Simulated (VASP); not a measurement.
Write the native input for VASP 6.6.1 that does the following.

```
Task                   : single point
Functional             : r2SCAN
Potentials or basis    : VASP PAW PBE potentials, release 64 (Cu, O)
Cutoff                 : 660 eV
k mesh                 : 6 × 6 × 4
Occupations            : gaussian, width 0.1 eV
Spin                   : collinear spin
Starting moments       : [1.0, 1.0, 0.0, 0.0] μB
Hubbard terms          : Cu d U = 4.0 eV
Dipole correction      : no
Further INCAR settings : ALGO = Normal; EDIFF = 1e-06; NBANDS = 29
```

CuO:

```
Cu O
1.0
     2.34185   -1.71130    0.00000
     2.34185    1.71130    0.00000
    -0.85003    0.00000    5.05787
Cu O
2 2
Direct
  0.00000 0.50000 0.00000
  0.50000 0.00000 0.50000
  0.58160 0.41840 0.25000
  0.41840 0.58160 0.75000
```

The input as run:

POSCAR

```
CuO
1.0
    2.3418500000     -1.7113000000      0.0000000000
    2.3418500000      1.7113000000      0.0000000000
   -0.8500300000      0.0000000000      5.0578700000
Cu O
2 2
Direct
    0.0000000000      0.5000000000      0.0000000000
    0.5000000000      0.0000000000      0.5000000000
    0.5816000000      0.4184000000      0.2500000000
    0.4184000000      0.5816000000      0.7500000000
```

INCAR.step1

```
SYSTEM = CuO
PREC = Accurate ; ENCUT = 660
ISMEAR = 0 ; SIGMA = 0.1
LREAL = .False. ; LASPH = .True.
NELM = 200 ; ISPIN = 2
MAGMOM = 1 1 0 0 ; LMAXMIX = 4
LDAU = .True. ; LDAUTYPE = 2
LDAUL = 2 -1 ; LDAUU = 4 0
LDAUJ = 0 0 ; NBANDS = 29
GGA = PE ; ALGO = Normal
EDIFF = 1E-5 ; LWAVE = .True.
LCHARG = .False. ; GGA_COMPAT = .False.
```

INCAR.step2

```
SYSTEM = CuO
PREC = Accurate ; ENCUT = 660
EDIFF = 1E-6 ; ISMEAR = 0
SIGMA = 0.1 ; LREAL = .False.
LASPH = .True. ; NELM = 200
ALGO = Normal ; ISIF = 2
LWAVE = .False. ; LCHARG = .True.
ISPIN = 2 ; MAGMOM = 1 1 0 0
LORBIT = 11 ; LMAXMIX = 4
LDAU = .True. ; LDAUTYPE = 2
LDAUL = 2 -1 ; LDAUU = 4 0
LDAUJ = 0 0 ; LDAUPRINT = 1
METAGGA = R2SCAN ; LMIXTAU = .True.
LELF = .True. ; LVHAR = .True.
NBANDS = 29 ; ISTART = 1
GGA_COMPAT = .False.
```

KPOINTS

```
regular mesh
0
Gamma
  6 6 4
  0 0 0
```

Potentials or basis: VASP PAW PBE potentials, release 64 (Cu, O).

Run with:

```sh
$ cat potpaw_PBE.64/Cu/POTCAR potpaw_PBE.64/O/POTCAR > POTCAR
$ cp INCAR.step1 INCAR
$ mpirun -np 1 vasp_std > vasp.out
$ cp INCAR.step2 INCAR
$ mpirun -np 1 vasp_std > vasp.out
```

It gave:

```json
{
 "Pressure": "-1.9 GPa",
 "Largest force": "0.030 eV/Å",
 "Band gap on the k mesh": "1.10 eV (least direct gap 1.14 eV)",
 "Net moment": "2.00 μB per cell",
 "Site moments": "Cu +0.72; O +0.26 μB",
 "Valence electrons inside the program's atomic spheres": "Cu 9.90; O 5.04"
}
```

Caveat: the PAW data sets were made with another functional, which shifts forces and pressure a little.

Run time: 11 min on 1 thread of AMD EPYC 9755 128-Core Processor, on a shared host, peak memory 0.24 GiB.
